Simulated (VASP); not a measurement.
MoS2: single point with PBE

MoS2:

```xyz
6
Lattice="3.1851 0.0000 0.0000 -1.5925 2.7584 0.0000 0.0000 0.0000 14.8080" Properties=species:S:1:pos:R:3 pbc="T T T"
Mo    1.5925    0.9195    3.7020
Mo    0.0000    1.8389   11.1060
S     1.5925    0.9195    9.5434
S     0.0000    1.8389    5.2645
S     1.5925    0.9195   12.6685
S     0.0000    1.8389    2.1395
```

```
Program             : VASP 6.6.1
Task                : single point
Functional          : PBE
Potentials or basis : VASP PAW PBE potentials, release 64 (Mo_sv, S)
Cutoff              : 500 eV
k mesh              : 12 × 12 × 2
Occupations         : gaussian, width 0.01 eV
Spin                : no spin polarisation
```

- Pressure: -0.1 GPa
- Largest force: 0.011 eV/Å
- Band gap on the k mesh: 1.46 eV (least direct gap 1.67 eV)

Forces in eV/Å, atoms in the order of the input:
```
Mo   0.000  0.000  0.000
Mo   0.000  0.000  0.000
S    0.000  0.000  0.011
S    0.000  0.000 -0.011
S    0.000  0.000 -0.011
S    0.000  0.000  0.011
```

Levels at points of the mesh, in eV from the valence-band top:
```csv
k point,band 24,band 25,band 26,band 27,band 28,band 29
"(0.00, 0.00, 0.00)",-1.67,-0.39,0.00,2.55,2.55,2.55
"(0.50, 0.00, 0.00)",-1.18,-0.84,-0.83,2.03,2.04,2.52
"(0.00, 0.00, 0.50)",-1.70,-0.16,-0.16,2.55,2.55,2.55
"(0.50, 0.00, 0.50)",-1.18,-0.83,-0.83,2.03,2.03,2.54
```

Wall time 2.4 min on 1 thread of Intel Xeon 8481C, with other jobs on the host, peak memory 0.31 GiB.

Caveat: this functional lacks dispersion, which binds layers or chains, so the pressure and a relaxed spacing across them are unreliable. A k mesh can miss the band edges.
